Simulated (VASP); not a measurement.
# InP in VASP: notebook, part 2 of 2

VASP 6.6.1.

**4. Single point, r2SCAN (epitaxial 111 strain +3.0%)**

The input, POSCAR:

```
InP
1.0
   -0.0922424359      2.9501588280      2.9501588280
    2.9501588280     -0.0922424359      2.9501588280
    2.9501588280      2.9501588280     -0.0922424359
In P
1 1
Direct
   -0.0024041056     -0.0024041056     -0.0024041056
    0.2524041056      0.2524041056      0.2524041056
```

The input, INCAR.step1:

```
SYSTEM = InP
PREC = Accurate
ENCUT = 520
ISMEAR = 0
SIGMA = 0.01
LREAL = .False.
LASPH = .True.
NELM = 100
NBANDS = 16
GGA = PE
ALGO = Normal
EDIFF = 1E-4
LWAVE = .True.
LCHARG = .False.
```

The input, INCAR.step2:

```
SYSTEM = InP
PREC = Accurate
ENCUT = 520
EDIFF = 1E-6
ISMEAR = 0
SIGMA = 0.01
LREAL = .False.
LASPH = .True.
NELM = 100
ALGO = Normal
ISIF = 2
LWAVE = .False.
LCHARG = .True.
METAGGA = R2SCAN
LMIXTAU = .True.
LELF = .True.
LVHAR = .True.
NBANDS = 16
ISTART = 1
```

The input, KPOINTS:

```
Automatic mesh
0
Gamma
  8 8 8
  0 0 0
```

Potentials or basis: VASP PAW PBE potentials, release 64 (In_d, P).

On the command line:

```sh
cat potpaw_PBE.64/In_d/POTCAR potpaw_PBE.64/P/POTCAR > POTCAR
cp INCAR.step1 INCAR
mpirun -np 1 vasp_std > vasp.out
cp INCAR.step2 INCAR
mpirun -np 1 vasp_std > vasp.out
```

OUTCAR:

```text
SYSTEM = InP
   PREC = Accurate
   ENCUT = 520
   EDIFF = 1E-6
   ISMEAR = 0
   LREAL = .False.
   LASPH = .True.
   NELM = 100
   ISIF = 2
   METAGGA = R2SCAN
   ISTART = 1

 ion  position               nearest neighbor table
   1  0.998  0.998  0.998-   2 2.56   2 2.61   2 2.61   2 2.61
   2  0.252  0.252  0.252-   1 2.56   1 2.61   1 2.61   1 2.61

  LATTYP: Found a trigonal (rhomboedric) cell.
 ALAT       =     4.1731741981
 COS(alpha) =     0.4685040513

  Lattice vectors:

 A1 = (  -0.0922424359,   2.9501588280,   2.9501588280)
 A2 = (   2.9501588280,  -0.0922424359,   2.9501588280)
[... 625 lines left out ...]
      4     -10.0922      2.00000
      5     -10.0778      2.00000
      6      -6.2618      2.00000
[... 8 lines left out ...]
     15      14.6352      0.00000
     16      15.2042      0.00000

 [... further k-points ...]
[... 5 lines left out ...]
  --------------------------------------------------------------------------------------
  -------------------------------------------------------------------------------------
  Total       -0.9200591     -0.9200591     -0.9200591      0.4459306      0.4459306      0.4459306
  in kB      -27.4195991    -27.4195991    -27.4195991     13.2896217     13.2896217     13.2896217
  external PRESSURE =     -27.4195991 kB  Pullay stress =       0.0000000 kB

 VOLUME and BASIS-vectors are now :
 -----------------------------------------------------------------------------
  energy-cutoff  :      520.00
  volume of cell :       53.76
      direct lattice vectors                 reciprocal lattice vectors
    -0.092242436  2.950158828  2.950158828    -0.161733801  0.166953940  0.166953940
     2.950158828 -0.092242436  2.950158828     0.166953940 -0.161733801  0.166953940
     2.950158828  2.950158828 -0.092242436     0.166953940  0.166953940 -0.161733801

 POSITION                                       TOTAL-FORCE (eV/Angst)
 -----------------------------------------------------------------------------------
      5.79411      5.79411      5.79411         0.001087      0.001087      0.001087
      1.46598      1.46598      1.46598        -0.001087     -0.001087     -0.001087
 -----------------------------------------------------------------------------------
    total drift:                               -0.000117     -0.000117     -0.000117

  FREE ENERGIE OF THE ION-ELECTRON SYSTEM (eV)
  ---------------------------------------------------
  free  energy   TOTEN  =       -32.2564640165 eV

  energy  without entropy=      -32.2564640165  energy(sigma->0) =      -32.25646402
```

OUTCAR.step1:

```text
SYSTEM = InP
   PREC = Accurate
   ENCUT = 520
   ISMEAR = 0
   LREAL = .False.
   LASPH = .True.
[... 678 lines left out ...]
      5.79411      5.79411      5.79411        -0.009338     -0.009338     -0.009338
      1.46598      1.46598      1.46598         0.009338      0.009338      0.009338
 -----------------------------------------------------------------------------------
    total drift:                               -0.000218     -0.000218     -0.000218

  FREE ENERGIE OF THE ION-ELECTRON SYSTEM (eV)
  ---------------------------------------------------
  free  energy   TOTEN  =        -8.3844106203 eV

  energy  without entropy=       -8.3844106203  energy(sigma->0) =       -8.38441062
```

OSZICAR.step1:

```text
N       E                     dE             d eps       ncg     rms          rms(c)
DAV:   1     0.109999120490E+03    0.11000E+03   -0.83420E+03  2104   0.122E+03
DAV:   2    -0.119457872611E+01   -0.11119E+03   -0.10638E+03  2336   0.292E+02
DAV:   3    -0.857837463954E+01   -0.73838E+01   -0.73499E+01  2672   0.739E+01
DAV:   4    -0.877387521514E+01   -0.19550E+00   -0.19544E+00  2728   0.133E+01
DAV:   5    -0.878333690861E+01   -0.94617E-02   -0.94616E-02  3072   0.248E+00    0.512E+00
DAV:   6    -0.840567625420E+01    0.37766E+00   -0.62210E-01  3304   0.120E+01    0.307E+00
DAV:   7    -0.838285252977E+01    0.22824E-01   -0.14393E-01  2984   0.278E+00    0.119E+00
DAV:   8    -0.838352927604E+01   -0.67675E-03   -0.13370E-02  2576   0.132E+00    0.260E-01
DAV:   9    -0.838419417864E+01   -0.66490E-03   -0.13228E-03  2592   0.398E-01    0.142E-01
DAV:  10    -0.838432649552E+01   -0.13232E-03   -0.17278E-04  2496   0.149E-01    0.748E-02
DAV:  11    -0.838441062032E+01   -0.84125E-04   -0.15320E-04  2480   0.115E-01
   1 F= -.83844106E+01 E0= -.83844106E+01  d E =-.795202E-39
```

It took 2.6 min on 1 thread of Intel Xeon 8259CL, shared host; peak memory 0.22 GiB.

Results:

```
Free energy            : -32.2565 eV
Pressure               : -2.7 GPa
Band gap on the k mesh : 0.60 eV
```

Caveat: the cell differs from its parent crystal (epitaxial 111 strain +3.0%); the PAW data sets were made with another functional, which shifts forces and pressure a little; spin-orbit coupling is left out, which moves the levels of the heavy elements.

**5. Single point, r2SCAN, non-collinear spin, zero start, spin-orbit coupling**

This run uses another cell than the first one, of 25.77 Å³/atom.

The input, POSCAR:

```
InP
1.0
    0.0000000000      2.9537876348      2.9537876348
    2.9537876348      0.0000000000      2.9537876348
    2.9537876348      2.9537876348      0.0000000000
In P
1 1
Direct
    0.0000000000      0.0000000000      0.0000000000
    0.2500000000      0.2500000000      0.2500000000
```

The input, INCAR.step1:

```
SYSTEM = InP
  PREC = Accurate
  ENCUT = 520
  ISMEAR = -1
  SIGMA = 0.02
  LREAL = .False.
  LASPH = .True.
  NELM = 150
  MAGMOM = 0 0 0 0 0 0
  LSORBIT = .True.
  GGA_COMPAT = .False.
  NBANDS = 30
  GGA = PE
  ALGO = Normal
  EDIFF = 1E-4
  LWAVE = .True.
  LCHARG = .False.
```

The input, INCAR.step2:

```
SYSTEM = InP
  PREC = Accurate
  ENCUT = 520
  EDIFF = 1E-7
  ISMEAR = -1
  SIGMA = 0.02
  LREAL = .False.
  LASPH = .True.
  NELM = 150
  ALGO = Normal
  ISIF = 2
  LWAVE = .False.
  LCHARG = .False.
  MAGMOM = 0 0 0 0 0 0
  LORBIT = 11
  LSORBIT = .True.
  GGA_COMPAT = .False.
  LORBMOM = .True.
  METAGGA = R2SCAN
  LMIXTAU = .True.
  NBANDS = 30
  ISTART = 1
```

The input, KPOINTS:

```
regular mesh
0
Gamma
  8 8 8
  0 0 0
```

On the command line:

```sh
cat potpaw_PBE.64/In_d/POTCAR potpaw_PBE.64/P/POTCAR > POTCAR
cp INCAR.step1 INCAR
mpirun -np 1 vasp_ncl > vasp.out
cp INCAR.step2 INCAR
mpirun -np 1 vasp_ncl > vasp.out
```

It took 23 min on 1 thread of Intel Xeon 8259CL, shared host; peak memory 0.43 GiB.

The run converged. Its results:

| Property | Result |
| --- | --- |
| Free energy | -32.3313 eV |
| Pressure | -0.2 GPa |
| Net moment | 0.00 μB per cell |
| Valence electrons inside the program's atomic spheres | In 11.50; P 2.52 |

Moments on the atoms (μB; x, y, z):
```
In  0.00 0.00 0.00
P   0.00 0.00 0.00
```

Caveat: the PAW data sets were made with another functional, which shifts forces and pressure a little.

**6. Summary**

| spin | cell | smearing | gap on the mesh (eV) | pressure (GPa) |
| --- | --- | --- | --- | --- |
| off | a = 4.176 Å, angles 60.7°, 2 atoms | gaussian 0.01 eV | 0.88 | -1.1 |
| off | a = 4.174 Å, angles 61.4°, 2 atoms | gaussian 0.01 eV | 0.73 | -1.9 |
| off | a = 4.173 Å, angles 62.1°, 2 atoms | gaussian 0.01 eV | 0.60 | -2.7 |
| non-collinear, zero start, SOC | a = 4.177 Å, angles 60.0°, 2 atoms | fermi-dirac 0.02 eV | - | -0.2 |

Alike in all rows: task single point; level r2SCAN; potentials or basis VASP PAW PBE potentials, release 64 (In_d, P); k mesh 8 × 8 × 8; cutoff (eV) 520.

Caveats: the PAW data sets were made with another functional, which shifts forces and pressure a little; spin-orbit coupling is left out, which moves the levels of the heavy elements (at least some runs).

Absolute energies hang on the potentials; compare differences alone.
